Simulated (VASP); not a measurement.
# AgB2 (P6/mmm) in VASP: a series of runs

The runs below take AgB2 through single point, with PBEsol.

Program: VASP 6.6.1. These are calculated values, not measurements. Logs are shortened: lines on timing, memory, paths and dates and some standing lists are left out, and cuts for length are marked.

### Step 1. The cell of the first run

It takes space group P6/mmm (No. 191, hexagonal). Conventional cell: a = 2.903 Å, b = 2.903 Å, c = 3.691 Å, α = 90.00°, β = 90.00°, γ = 120.00°. Ag (site symmetry 6/mmm) has 12 B at 2.49 Å and 6 Ag at 2.90 Å within 3.3 Å. Within 2.2 Å of B (site symmetry -6m2) lie 3 B at 1.68 Å.

### Step 2. Single point, PBEsol

INCAR

```
SYSTEM = AgB2
PREC = Accurate
ENCUT = 520
EDIFF = 1E-6
ISMEAR = -1
SIGMA = 0.05
LREAL = .FALSE.
LASPH = .TRUE.
NELM = 60
ALGO = Normal
ISIF = 2
LWAVE = .FALSE.
LCHARG = .FALSE.
GGA = PS
NBANDS = 16
```

KPOINTS

```
Automatic mesh
0
G
  10 10 8
  0 0 0
```

POSCAR

```
AgB2
1.0
    2.9030732319      0.0000000000      0.0000000000
   -1.4515366159      2.5141351679      0.0000000000
    0.0000000000      0.0000000000      3.6914112066
Ag B
1 2
Direct
    0.0000000000      0.0000000000      0.0000000000
    0.6666666667      0.3333333333      0.5000000000
    0.3333333333      0.6666666667      0.5000000000
```

Potentials or basis: VASP PAW PBE potentials, release 64 (Ag, B).

Launch:

```bash
> cat potpaw_PBE.64/Ag/POTCAR potpaw_PBE.64/B/POTCAR > POTCAR
> mpirun -np 1 vasp_std > vasp.out
```

OUTCAR:

```text
SYSTEM = AgB2
   PREC = Accurate
   ENCUT = 520
   EDIFF = 1E-6
   ISMEAR = -1
   LREAL = .FALSE.
   LASPH = .TRUE.
   NELM = 60
   ISIF = 2
   GGA = PS

 ion  position               nearest neighbor table
   1  0.000  0.000  0.000-   2 2.49   3 2.49   2 2.49   3 2.49   3 2.49   3 2.49   2 2.49   2 2.49
                             2 2.49   2 2.49   3 2.49   3 2.49
   2  0.667  0.333  0.500-   3 1.68   3 1.68   3 1.68   1 2.49   1 2.49   1 2.49   1 2.49   1 2.49
                             1 2.49
   3  0.333  0.667  0.500-   2 1.68   2 1.68   2 1.68   1 2.49   1 2.49   1 2.49   1 2.49   1 2.49
                             1 2.49

  LATTYP: Found a hexagonal cell.
 ALAT       =     2.9030732319
 C/A-ratio  =     1.2715529068

  Lattice vectors:

 A1 = (   2.9030732319,   0.0000000000,   0.0000000000)
 A2 = (  -1.4515366159,   2.5141351679,   0.0000000000)
 A3 = (   0.0000000000,   0.0000000000,   3.6914112066)

Analysis of symmetry for initial positions (statically):
=====================================================================
 Subroutine PRICEL returns:
 Original cell was already a primitive cell.

 Routine SETGRP: Setting up the symmetry group for a
 hexagonal supercell.

 Subroutine GETGRP returns: Found 24 space group operations
 (whereof 24 operations were pure point group operations)
 out of a pool of 24 trial point group operations.

The static configuration has the point symmetry D_6h.

Analysis of symmetry for dynamics (positions and initial velocities):
=====================================================================
 Subroutine PRICEL returns:
 Original cell was already a primitive cell.

 Routine SETGRP: Setting up the symmetry group for a
 hexagonal supercell.

 Subroutine GETGRP returns: Found 24 space group operations
 (whereof 24 operations were pure point group operations)
 out of a pool of 24 trial point group operations.

The dynamic configuration has the point symmetry D_6h.

 Subroutine INISYM returns: Found 24 space group operations
 (whereof 24 operations are pure point group operations),
 and found     1 'primitive' translations

----------------------------------------------------------------------------------------

                                     Primitive cell

  volume of cell :      26.9426

  direct lattice vectors                    reciprocal lattice vectors
     2.903073232  0.000000000  0.000000000     0.344462547  0.198875544  0.000000000
    -1.451536616  2.514135168  0.000000000     0.000000000  0.397751089  0.000000000
     0.000000000  0.000000000  3.691411207     0.000000000  0.000000000  0.270899107
[... 89 lines left out ...]
   NSW    =      0    number of steps for IOM
   IBRION =     -1    ionic relax: 0-MD 1-quasi-New 2-CG
   NFREE  =      0    steps in history (QN), initial steepest desc. (CG)
   ISIF   =      2    stress and relaxation
   ISYM   =      2    0-nonsym 1-usesym 2-fastsym
   POTIM  = 0.5000    time-step for ionic-motion
   TEBEG  =    0.0;   TEEND  =   0.0 temperature during run
   PSTRESS=    0.0 pullay stress
   NELECT =      17.0000    total number of electrons
   NUPDOWN=      -1.0000    fix difference up-down
   EMIN   =  10.00;   EMAX   =-10.00  energy-range for DOS
   EFERMI =   0.00;   METHOD = LEGACY
   ISMEAR =    -1;   SIGMA  =   0.05  broadening in eV -4-tet -1-fermi 0-gaus
   EFERMI_NEDOS =   21; number of points for ismear=-14 and -15
   IALGO  =     38    algorithm
   IMIX   =      4    mixing-type and parameters
     AMIX     =   0.40;   BMIX     =  1.00
     AMIX_MAG =   1.60;   BMIX_MAG =  1.00
  volume/ion in A,a.u.               =       8.98        60.61
  Fermi-wavevector in a.u.,A,eV,Ry     =   1.404143  2.653446 26.825500  1.971619
  Thomas-Fermi vector in A             =   2.526735
   LORBIT       =      0    0 simple, 1 ext, 2 COOP (PROOUT), +10 PAW based schemes
   GGA     = PS    functional components
   LHFCALC =     F    Hartree Fock is set to
   AEXX    =    0.0000 exact exchange contribution
   IVDW    =     0    specifies the selected vdW correction
   LEPSILON=     F    determine dielectric tensor
   LRPA    =     F    only Hartree local field effects (RPA)
 non-spin polarized calculation
  energy-cutoff  :      520.00
  volume of cell :       26.94
 maximum number of plane-waves:       745
 NGX is ok and might be reduce to    24

 number of electron      17.0000003 magnetization

 Free energy of the ion-electron system (eV)
  ---------------------------------------------------
  ext. energy  EPLUGINS =         0.00000000
  ---------------------------------------------------
  free energy    TOTEN  =       -15.49795465 eV

  energy without entropy =      -15.48963500  energy(sigma->0) =      -15.49379483

 E-fermi :   9.3151     XC(G=0): -13.0542

 val. band max:        9.2724073042   @ k =   0.4000   0.0000   0.5000
 cond. band min:       9.3901552967   @ k =   0.3000   0.3000   0.3750
 fundamental gap:      0.1177479925
 Fermi energy:         9.3151473581

 k-point     1 :       0.0000    0.0000    0.0000
  band No.  band energies     occupation
      1      -4.2647      2.00000
      2       2.6039      2.00000
      3       3.6490      2.00000
      4       3.6490      2.00000
      5       4.9065      2.00000
      6       4.9065      2.00000
[... 433 lines left out ...]
      3       2.7299      2.00000
      4       2.8994      2.00000
      5       4.0746      2.00000
      6       5.4799      2.00000
[... 8 lines left out ...]
     15      24.5095      0.00000
     16      26.3033      0.00000

 [... further k-points ...]

------------------------ aborting loop because EDIFF is reached ----------------------------------------

  FORCE on cell =-STRESS in cart. coord.  units (eV):
  Direction    XX          YY          ZZ          XY          YZ          ZX
  --------------------------------------------------------------------------------------
  -------------------------------------------------------------------------------------
  Total        5.0562246      5.0562246      5.0119916      0.0000000      0.0000000      0.0000000
  in kB      300.6754023    300.6754023    298.0450219      0.0000000      0.0000000      0.0000000
  external PRESSURE =     299.7986088 kB  Pullay stress =       0.0000000 kB

 VOLUME and BASIS-vectors are now :
 -----------------------------------------------------------------------------
  energy-cutoff  :      520.00
  volume of cell :       26.94
      direct lattice vectors                 reciprocal lattice vectors
     2.903073232  0.000000000  0.000000000     0.344462547  0.198875544  0.000000000
    -1.451536616  2.514135168  0.000000000     0.000000000  0.397751089  0.000000000
     0.000000000  0.000000000  3.691411207     0.000000000  0.000000000  0.270899107

 POSITION                                       TOTAL-FORCE (eV/Angst)
 -----------------------------------------------------------------------------------
      0.00000      0.00000      0.00000         0.000000      0.000000      0.000000
      1.45154      0.83805      1.84571        -0.000000     -0.000000      0.000000
     -0.00000      1.67609      1.84571         0.000000      0.000000      0.000000
 -----------------------------------------------------------------------------------
    total drift:                               -0.000000      0.000000     -0.000000

  FREE ENERGIE OF THE ION-ELECTRON SYSTEM (eV)
  ---------------------------------------------------
  free  energy   TOTEN  =       -15.4979546464 eV

  energy  without entropy=      -15.4896350037  energy(sigma->0) =      -15.49379483
```

Run time: 11 s. Hardware: 1 thread of Intel Xeon 8481C, shared host; peak memory 0.16 GiB.

Results:

```
Free energy            : -15.4980 eV
Pressure               : 30.0 GPa
Band gap on the k mesh : zero (an odd number of electrons rules out a gap without spin polarisation)
```

Caveat: the cell stands under pressure; the PAW data sets were made with another functional, which shifts forces and pressure a little; an odd number of electrons without spin polarisation forces a metal; a magnetic or distorted state may lie lower.

### Step 3. Single point, PBEsol

This run uses another cell than the first one, of 9.33 Å³/atom.

INCAR

```
SYSTEM = AgB2
  PREC = Accurate
  ENCUT = 520
  EDIFF = 1E-6
  ISMEAR = -1
  SIGMA = 0.05
  LREAL = .FALSE.
  LASPH = .TRUE.
  NELM = 80
  ALGO = Normal
  ISIF = 2
  LWAVE = .FALSE.
  LCHARG = .FALSE.
  GGA = PS
  NBANDS = 16
```

KPOINTS is that of step 2.

POSCAR

```
AgB2
1.0
    2.9311398143      0.0000000000      0.0000000000
   -1.4655699071      2.5384415412      0.0000000000
    0.0000000000      0.0000000000      3.7611105667
Ag B
1 2
Direct
    0.0000000000      0.0000000000      0.0000000000
    0.6666666667      0.3333333333      0.5000000000
    0.3333333333      0.6666666667      0.5000000000
```

Potentials or basis: VASP PAW PBE potentials, release 64 (Ag, B).

Launch:

```bash
> cat potpaw_PBE.64/Ag/POTCAR potpaw_PBE.64/B/POTCAR > POTCAR
> mpirun -np 1 vasp_std > vasp.out
```

Wall time 12 s (1 thread of Intel Xeon 8481C, shared host); peak memory 0.17 GiB.

Results (log left out):

- Free energy: -15.6602 eV
- Pressure: 20.0 GPa
- Band gap on the k mesh: zero (an odd number of electrons rules out a gap without spin polarisation)

Stress tensor (GPa, compression positive):
```
20.05  0.00  0.00
 0.00 20.05  0.00
 0.00  0.00 19.82
```

Levels at points of the mesh, in eV from the Fermi level:
| k point | band 5 | band 6 | band 7 | band 8 | band 9 | band 10 | band 11 | band 12 |
| --- | --- | --- | --- | --- | --- | --- | --- | --- |
| (0.00, 0.00, 0.00) | -4.26 | -4.26 | -4.21 | 1.33 | 1.33 | 2.48 | 7.42 | 7.42 |
| (0.50, 0.00, 0.00) | -4.60 | -3.58 | -2.67 | -2.16 | 2.43 | 3.51 | 4.39 | 6.77 |
| (0.00, 0.00, 0.50) | -5.19 | -4.51 | -4.51 | 0.80 | 0.80 | 8.89 | 9.18 | 9.18 |
| (0.50, 0.00, 0.50) | -4.33 | -3.57 | -3.40 | -2.23 | -0.13 | 1.38 | 6.54 | 10.29 |

Caveat: the cell stands under pressure; the PAW data sets were made with another functional, which shifts forces and pressure a little; an odd number of electrons without spin polarisation forces a metal; a magnetic or distorted state may lie lower.

### Step 4. Single point, PBEsol

This run uses another cell than the first one, of 9.76 Å³/atom.

INCAR

```
PREC     = Accurate       # precision mode
ENCUT    = 520            # plane-wave cutoff, eV
EDIFF    = 1E-6           # SCF threshold, eV
ISMEAR   = -1             # smearing method
SIGMA    = 0.05           # smearing width, eV
LREAL    = False          # projectors in reciprocal space
LASPH    = True           # aspherical terms in the spheres
NELM     = 100            # most SCF steps
ALGO     = Normal         # electronic algorithm
ISIF     = 2              # what is computed and relaxed
LWAVE    = False          # write WAVECAR
LCHARG   = False          # write CHGCAR
GGA      = PS             # functional
NBANDS   = 16             # bands
```

KPOINTS

```
Automatic mesh
0
Gamma
  10 10 8
```

POSCAR

```
AgB2
1.0
    2.9633768312      0.0000000000      0.0000000000
   -1.4816884156      2.5663596168      0.0000000000
    0.0000000000      0.0000000000      3.8498671344
Ag B
1 2
Direct
    0.0000000000      0.0000000000      0.0000000000
    0.6666666667      0.3333333333      0.5000000000
    0.3333333333      0.6666666667      0.5000000000
```

Launch:

```bash
> cat potpaw_PBE.64/Ag/POTCAR potpaw_PBE.64/B/POTCAR > POTCAR
> mpirun -np 1 vasp_std > vasp.out
```

Run time: 14 s. Hardware: 1 thread of Intel Xeon 8481C, shared host; peak memory 0.17 GiB.

Results (log left out):

* Free energy: -15.7804 eV
* Pressure: 9.9 GPa
* Band gap on the k mesh: zero (an odd number of electrons rules out a gap without spin polarisation)

Stress tensor (GPa, compression positive):
```
9.96 0.00 0.00
0.00 9.96 0.00
0.00 0.00 9.78
```

Levels at points of the mesh, in eV from the Fermi level:
```
           k point  band 6  band 7  band 8  band 9  band 10  band 11
(0.00, 0.00, 0.00)   -4.09   -4.05    1.32    1.32     2.10     7.43
(0.50, 0.00, 0.00)   -3.46   -2.63   -1.98    2.46     3.33     4.24
(0.00, 0.00, 0.50)   -4.30   -4.30    0.87    0.87     8.73     8.92
(0.50, 0.00, 0.50)   -3.45   -3.13   -2.34   -0.18     1.36     6.48
```

Caveat: the cell stands under pressure; the PAW data sets were made with another functional, which shifts forces and pressure a little; an odd number of electrons without spin polarisation forces a metal; a magnetic or distorted state may lie lower.

### Step 5. Summary

| cell | gap on the mesh (eV) | pressure (GPa) |
| --- | --- | --- |
| a = 2.903, b = 2.903, c = 3.691 Å, angles 90.0, 90.0, 120.0°, 3 atoms | none | 30.0 |
| a = 2.931, b = 2.931, c = 3.761 Å, angles 90.0, 90.0, 120.0°, 3 atoms | none | 20.0 |
| a = 2.963, b = 2.963, c = 3.850 Å, angles 90.0, 90.0, 120.0°, 3 atoms | none | 9.9 |

Alike in all rows: task single point; level PBEsol; potentials or basis VASP PAW PBE potentials, release 64 (Ag, B); no spin polarisation; k mesh 10 × 10 × 8; cutoff (eV) 520; smearing fermi-dirac 0.05 eV.

Caveats: the cell stands under pressure; the PAW data sets were made with another functional, which shifts forces and pressure a little; an odd number of electrons without spin polarisation forces a metal; a magnetic or distorted state may lie lower.

Total energies depend on the potentials used, so only differences within one code and one set of settings carry meaning.

The gap in the log of VASP goes by the Fermi energy; the results here count the filled bands.